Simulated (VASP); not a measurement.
# Ni in VASP: single point with PBEsol

Aim: the single point of Ni with PBEsol.

All numbers are computed with VASP 6.6.1; they aren't measurements. Logs are shortened: lines on timing, memory, paths and dates and some standing lists are left out, and cuts for length are marked.

### 1 The cell of the first run

The cell holds a slab with vacuum, 5 atoms: a = 2.448 Å, b = 3.462 Å, c = 20.897 Å, α = 90.00°, β = 90.00°, γ = 90.00°.

### 2 Single point, PBEsol, collinear spin, ferromagnetic start

Contents of INCAR:

```
SYSTEM = Ni
ALGO = Normal
DIPOL = 0.5 0.5 0.500
EDIFF = 1E-7
EFIELD = -0.2
ENCUT = 520
GGA = PS
IDIPOL = 3
ISIF = 2
ISMEAR = -1
ISPIN = 2
LASPH = .TRUE.
LCHARG = .TRUE.
LDIPOL = .TRUE.
LELF = .TRUE.
LMAXMIX = 4
LORBIT = 11
LREAL = .FALSE.
LVACPOTAV = .TRUE.
LVHAR = .TRUE.
LWAVE = .FALSE.
MAGMOM = 1 1 1 1 1
NBANDS = 37
NELM = 150
PREC = Accurate
SIGMA = 0.05
```

Contents of KPOINTS:

```
k-points
0
G
  15 11 1
  0 0 0
```

Contents of POSCAR:

```
Ni
1.0
    2.4483042247      0.0000000000      0.0000000000
    0.0000000000      3.4624250394      0.0000000000
    0.0000000000      0.0000000000     20.8966000000
Ni
5
Direct
    0.0000000000      0.0000000000      0.3873806646
    0.5000000000      0.5000000000      0.4395544095
    0.0000000000      0.0000000000      0.5000000092
    0.5000000000      0.5000000000      0.5604455679
    0.0000000000      0.0000000000      0.6126193488
```

Potentials or basis: VASP PAW PBE potentials, release 64 (Ni).

Started as:

```console
> cat potpaw_PBE.64/Ni/POTCAR > POTCAR
> mpirun -np 1 vasp_std > vasp.out
```

OUTCAR:

```text
SYSTEM = Ni
   EDIFF = 1E-7
   ENCUT = 520
   GGA = PS
   ISIF = 2
   ISMEAR = -1
   ISPIN = 2
   LASPH = .TRUE.
   LORBIT = 11
   LREAL = .FALSE.
   NELM = 150
   PREC = Accurate

 ion  position               nearest neighbor table
   1  0.000  0.000  0.387-   3 2.35   2 2.38   2 2.38   2 2.38   2 2.38
   2  0.500  0.500  0.440-   1 2.38   1 2.38   1 2.38   1 2.38   3 2.47   3 2.47   3 2.47   3 2.47
                             4 2.53
   3  0.000  0.000  0.500-   5 2.35   1 2.35   4 2.47   4 2.47   4 2.47   4 2.47   2 2.47   2 2.47
                             2 2.47   2 2.47
   4  0.500  0.500  0.560-   5 2.38   5 2.38   5 2.38   5 2.38   3 2.47   3 2.47   3 2.47   3 2.47
                             2 2.53
   5  0.000  0.000  0.613-   3 2.35   4 2.38   4 2.38   4 2.38   4 2.38

  LATTYP: Found a simple orthorhombic cell.
 ALAT       =     2.4483042247
 B/A-ratio  =     1.4142135624
 C/A-ratio  =     8.5351321087

  Lattice vectors:

 A1 = (   2.4483042247,   0.0000000000,   0.0000000000)
 A2 = (   0.0000000000,   3.4624250394,   0.0000000000)
 A3 = (   0.0000000000,   0.0000000000,  20.8966000000)

Analysis of symmetry for initial positions (statically):
=====================================================================
 Subroutine PRICEL returns:
 Original cell was already a primitive cell.

 Routine SETGRP: Setting up the symmetry group for a
 simple orthorhombic supercell.

 Subroutine GETGRP returns: Found  8 space group operations
 (whereof  8 operations were pure point group operations)
 out of a pool of  8 trial point group operations.

The static configuration has the point symmetry D_2h.

Analysis of symmetry for dynamics (positions and initial velocities):
=====================================================================
 An external electric field (EFIELD) may reduce the allowed symmetry operations
 Subroutine PRICEL returns:
 Original cell was already a primitive cell.

 Routine SETGRP: Setting up the symmetry group for a
 simple orthorhombic supercell.

 Subroutine GETGRP returns: Found  4 space group operations
 (whereof  4 operations were pure point group operations)
 out of a pool of  8 trial point group operations.

The dynamic configuration has the point symmetry C_2v.

Analysis of structural, dynamic, and magnetic symmetry:
=====================================================================
 Subroutine PRICEL returns:
 Original cell was already a primitive cell.

 Routine SETGRP: Setting up the symmetry group for a
 simple orthorhombic supercell.

 Subroutine GETGRP returns: Found  4 space group operations
 (whereof  4 operations were pure point group operations)
 out of a pool of  8 trial point group operations.

The overall configuration has the point symmetry C_2v.

 Subroutine INISYM returns: Found  4 space group operations
 (whereof  4 operations are pure point group operations),
 and found     1 'primitive' translations

----------------------------------------------------------------------------------------

                                     Primitive cell

  volume of cell :     177.1419

  direct lattice vectors                    reciprocal lattice vectors
     2.448304225  0.000000000  0.000000000     0.408445972  0.000000000  0.000000000
     0.000000000  3.462425039  0.000000000     0.000000000  0.288814917  0.000000000
     0.000000000  0.000000000 20.896600000     0.000000000  0.000000000  0.047854675

  length of vectors
     2.448304225  3.462425039 20.896600000     0.408445972  0.288814917  0.047854675

  position of ions in fractional coordinates (direct lattice)
     0.000000000  0.000000000  0.387380665
     0.500000000  0.500000000  0.439554409
     0.000000000  0.000000000  0.500000009
     0.500000000  0.500000000  0.560445568
     0.000000000  0.000000000  0.612619349

  ion indices of the primitive-cell ions
   primitive index   ion index
                 1           1
                 2           2
                 3           3
                 4           4
                 5           5

----------------------------------------------------------------------------------------

 KPOINTS: k-points

Automatic generation of k-mesh.
 Grid dimensions read from file:
 generate k-points for:   15   11    1

 Generating k-lattice:

  Cartesian coordinates                     Fractional coordinates (reciprocal lattice)
     0.027229731  0.000000000  0.000000000     0.066666667  0.000000000  0.000000000
     0.000000000  0.026255902  0.000000000     0.000000000  0.090909091  0.000000000
     0.000000000  0.000000000  0.047854675     0.000000000  0.000000000  1.000000000

  Length of vectors
     0.027229731  0.026255902  0.047854675

  Shift w.r.t. Gamma in fractional coordinates (k-lattice)
     0.000000000  0.000000000  0.000000000

 Subroutine IBZKPT returns following result:
 ===========================================

 Found     48 irreducible k-points:

 Following reciprocal coordinates:
            Coordinates               Weight
  0.000000  0.000000  0.000000      1.000000
  0.066667  0.000000  0.000000      2.000000
  0.133333  0.000000  0.000000      2.000000
  0.200000  0.000000  0.000000      2.000000
  0.266667  0.000000  0.000000      2.000000
  0.333333  0.000000  0.000000      2.000000
[... 16 lines left out ...]
  0.400000  0.181818  0.000000      4.000000
  0.466667  0.181818  0.000000      4.000000
 [... further k-points ...]
   k-points           NKPTS =     48   k-points in BZ     NKDIM =     48   number of bands    NBANDS=     37
   number of dos      NEDOS =    301   number of ions     NIONS =      5
   total plane-waves  NPLWV =  80640
   dimension x,y,z NGX =    18 NGY =   28 NGZ =  160
   dimension x,y,z NGXF=    36 NGYF=   56 NGZF=  320
   ions per type =               5
   NGX,Y,Z   is equivalent  to a cutoff of  12.22, 13.44, 12.73 a.u.
   NGXF,Y,Z  is equivalent  to a cutoff of  24.44, 26.89, 25.46 a.u.
 SYSTEM =  Ni
   PREC   = accura    normal or accurate (medium, high low for compatibility)
   ISTART =      0    job   : 0-new  1-cont  2-samecut
   ICHARG =      2    charge: 1-file 2-atom 10-const
   ISPIN  =      2    spin polarized calculation?
   LNONCOLLINEAR =      F non collinear calculations
   LSORBIT =      F    spin-orbit coupling
   LASPH  =      T    aspherical Exc in radial PAW
   ENCUT  =  520.0 eV  38.22 Ry    6.18 a.u.   4.55  6.44 38.85*2*pi/ulx,y,z
   NELM   =    150;   NELMIN=  2; NELMDL= -5     # of ELM steps
   EDIFF  = 0.1E-06   stopping-criterion for ELM
   LREAL  =      F    real-space projection
   EDIFFG = 0.1E-05   stopping-criterion for IOM
   NSW    =      0    number of steps for IOM
   IBRION =     -1    ionic relax: 0-MD 1-quasi-New 2-CG
   NFREE  =      0    steps in history (QN), initial steepest desc. (CG)
   ISIF   =      2    stress and relaxation
   ISYM   =      2    0-nonsym 1-usesym 2-fastsym
   POTIM  = 0.5000    time-step for ionic-motion
   TEBEG  =    0.0;   TEEND  =   0.0 temperature during run
   PSTRESS=    0.0 pullay stress
   NELECT =      50.0000    total number of electrons
   NUPDOWN=      -1.0000    fix difference up-down
   EMIN   =  10.00;   EMAX   =-10.00  energy-range for DOS
   EFERMI =   0.00;   METHOD = LEGACY
   ISMEAR =    -1;   SIGMA  =   0.05  broadening in eV -4-tet -1-fermi 0-gaus
   EFERMI_NEDOS =   21; number of points for ismear=-14 and -15
   IALGO  =     38    algorithm
   IMIX   =      4    mixing-type and parameters
     AMIX     =   0.40;   BMIX     =  1.00
     AMIX_MAG =   1.60;   BMIX_MAG =  1.00
  volume/ion in A,a.u.               =      35.43       239.08
  Fermi-wavevector in a.u.,A,eV,Ry     =   1.073885  2.029348 15.690628  1.153229
  Thomas-Fermi vector in A             =   2.209697
   LORBIT       =     11    0 simple, 1 ext, 2 COOP (PROOUT), +10 PAW based schemes
   GGA     = PS    functional components
   LHFCALC =     F    Hartree Fock is set to
   AEXX    =    0.0000 exact exchange contribution
   IVDW    =     0    specifies the selected vdW correction
   LEPSILON=     F    determine dielectric tensor
   LRPA    =     F    only Hartree local field effects (RPA)
 spin polarized calculation
  energy-cutoff  :      520.00
  volume of cell :      177.14
 maximum number of plane-waves:      4805
   NGX =  9   NGY = 13   NGZ = 77

 number of electron      49.9999998 magnetization       3.4777785

 dipolmoment           0.000000      0.000000     -0.071575 electrons x Angstroem

 Free energy of the ion-electron system (eV)
  ---------------------------------------------------
  ext. energy  EPLUGINS =         0.00000000
  ---------------------------------------------------
  free energy    TOTEN  =       -27.88217089 eV

  energy without entropy =      -27.81048103  energy(sigma->0) =      -27.84632596

 E-fermi :  -0.3469     XC(G=0):  -4.9697

 val. band max:       -0.3473308658   @ k =   0.0667   0.1818   0.0000
 cond. band min:      -0.3468260086   @ k =   0.1333   0.1818   0.0000
 fundamental gap:      0.0005048572
 Fermi energy:        -0.3468865162

 spin component 1

 k-point     1 :       0.0000    0.0000    0.0000
  band No.  band energies     occupation
      1      -8.9479      1.00000
      2      -6.8768      1.00000
      3      -5.0055      1.00000
      4      -4.6887      1.00000
      5      -4.3124      1.00000
      6      -4.2248      1.00000
[... 949 lines left out ...]
     36       9.7739      0.00000
     37       9.8870      0.00000

 [... further k-points ...]

 spin component 2

 k-point     1 :       0.0000    0.0000    0.0000
  band No.  band energies     occupation
      1      -8.9443      1.00000
      2      -6.8444      1.00000
      3      -4.5954      1.00000
      4      -4.2593      1.00000
      5      -3.7569      1.00000
      6      -3.7343      1.00000
[... 949 lines left out ...]
     36       9.9660      0.00000
     37      10.0844      0.00000

 [... further k-points ...]
[... 5 lines left out ...]
  --------------------------------------------------------------------------------------
  -------------------------------------------------------------------------------------
  Total       -2.1987364     -1.6963056     -0.0271539      0.0000000      0.0000000      0.0000000
  in kB      -19.8866833    -15.3423993     -0.2455960      0.0000000      0.0000000      0.0000000
  external PRESSURE =     -11.8248929 kB  Pullay stress =       0.0000000 kB

 VOLUME and BASIS-vectors are now :
 -----------------------------------------------------------------------------
  energy-cutoff  :      520.00
  volume of cell :      177.14
      direct lattice vectors                 reciprocal lattice vectors
     2.448304225  0.000000000  0.000000000     0.408445972  0.000000000  0.000000000
     0.000000000  3.462425039  0.000000000     0.000000000  0.288814917  0.000000000
     0.000000000  0.000000000 20.896600000     0.000000000  0.000000000  0.047854675

 POSITION                                       TOTAL-FORCE (eV/Angst)
 -----------------------------------------------------------------------------------
      0.00000      0.00000      8.09494         0.000000      0.000000     -0.002408
      1.22415      1.73121      9.18519         0.000000      0.000000     -0.001627
      0.00000      0.00000     10.44830         0.000000      0.000000      0.015506
      1.22415      1.73121     11.71141         0.000000      0.000000     -0.013998
      0.00000      0.00000     12.80166         0.000000      0.000000      0.002528
 -----------------------------------------------------------------------------------
    total drift:                                0.000000      0.000000      0.000193

  FREE ENERGIE OF THE ION-ELECTRON SYSTEM (eV)
  ---------------------------------------------------
  free  energy   TOTEN  =       -27.8821708874 eV

  energy  without entropy=      -27.8104810266  energy(sigma->0) =      -27.84632596

 total charge

# of ion       s       p       d       tot
------------------------------------------
    1        0.505   0.362   8.342   9.209
    2        0.523   0.522   8.328   9.373
    3        0.521   0.544   8.341   9.406
    4        0.523   0.522   8.328   9.373
    5        0.504   0.360   8.341   9.206
--------------------------------------------------
tot          2.577   2.311  41.680  46.567

 magnetization (x)

# of ion       s       p       d       tot
------------------------------------------
    1       -0.001  -0.013   0.768   0.755
    2       -0.007  -0.024   0.671   0.641
    3       -0.006  -0.023   0.700   0.671
    4       -0.007  -0.024   0.673   0.642
    5       -0.000  -0.013   0.776   0.762
--------------------------------------------------
tot         -0.021  -0.097   3.588   3.471
```

Wall time 29 min (1 thread of Oxide Virtual Turin-like, shared host); peak memory 0.57 GiB.

Results:

| Item | Value |
| --- | --- |
| Free energy | -27.8822 eV |
| Largest force | 0.016 eV/Å |
| Net moment | 3.48 μB per cell |
| Site moments | Ni +0.76, +0.64, +0.67 (each value once) μB |
| Valence electrons inside the program's atomic spheres | Ni 9.21, 9.37, 9.41 (each value once) |

Forces in eV/Å, atoms in the order of the input:
```
Ni   0.000  0.000 -0.002
Ni   0.000  0.000 -0.002
Ni   0.000  0.000  0.016
Ni   0.000  0.000 -0.014
Ni   0.000  0.000  0.003
```

Caveat: the PAW data sets were made with another functional, which shifts forces and pressure a little.
